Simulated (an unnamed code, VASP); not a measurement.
# KTaO3 in VASP and in the unnamed code

```xyz
5
Lattice="3.9854 0.0000 0.0000 0.0000 3.9854 0.0000 0.0000 0.0000 3.9854" Properties=species:S:1:pos:R:3 pbc="T T T"
K     1.9927    1.9927    1.9927
Ta    0.0000    0.0000    0.0000
O     1.9927    0.0000    0.0000
O     0.0000    1.9927    0.0000
O     0.0000    0.0000    1.9927
```

Alike in both runs: functional PBEsol; k mesh 6 × 6 × 6; occupations fermi-dirac, width 0.02 eV; no spin polarisation.

The unnamed code relaxed the structure, and its values are those at the end. VASP's run is a single point on that final structure, the one shown.

|  | VASP | unnamed code |
| --- | --- | --- |
| version | VASP 6.6.1 | unnamed code |
| potentials or method | VASP PAW PBE potentials, release 64 (K_sv, Ta_pv, O) | plane-wave PAW, scalar-relativistic |
| plane-wave cutoff (eV) | 600 | 420 |
| valence electrons in the cell | 38 | 40 |

```csv
,VASP,unnamed code,unnamed code less VASP
gap on the k mesh at the Fermi level (eV),2.09,2.13,+0.045
pressure (GPa),0.6,0.0,-0.59
```

VASP's potentials were made for PBE, not for PBEsol. VASP's potentials hold 38 valence electrons a cell and the unnamed code's 40, so a difference there can come from the potentials and not from the codes.

Spin-orbit coupling is off throughout.

Cost of the runs:

|  | VASP | unnamed code |
| --- | --- | --- |
| wall time | not given | 21 s |
| run on | 1 core | 1 thread |
| processor | Intel Xeon 8259CL | Intel Xeon at 2.6 GHz (Ice Lake) |
| launch command | `mpirun -np 1 vasp_std > vasp.out` | `dft run input.yaml --threads 1 --pin off --max-ram 2560MiB --backend cpu --events-out ev --progress --plain --runs-dir out` |

Each run was timed once on a host shared with other jobs, which can slow it. The unnamed code's time covers its whole relaxation, of 4 steps. The unnamed code was a development build.
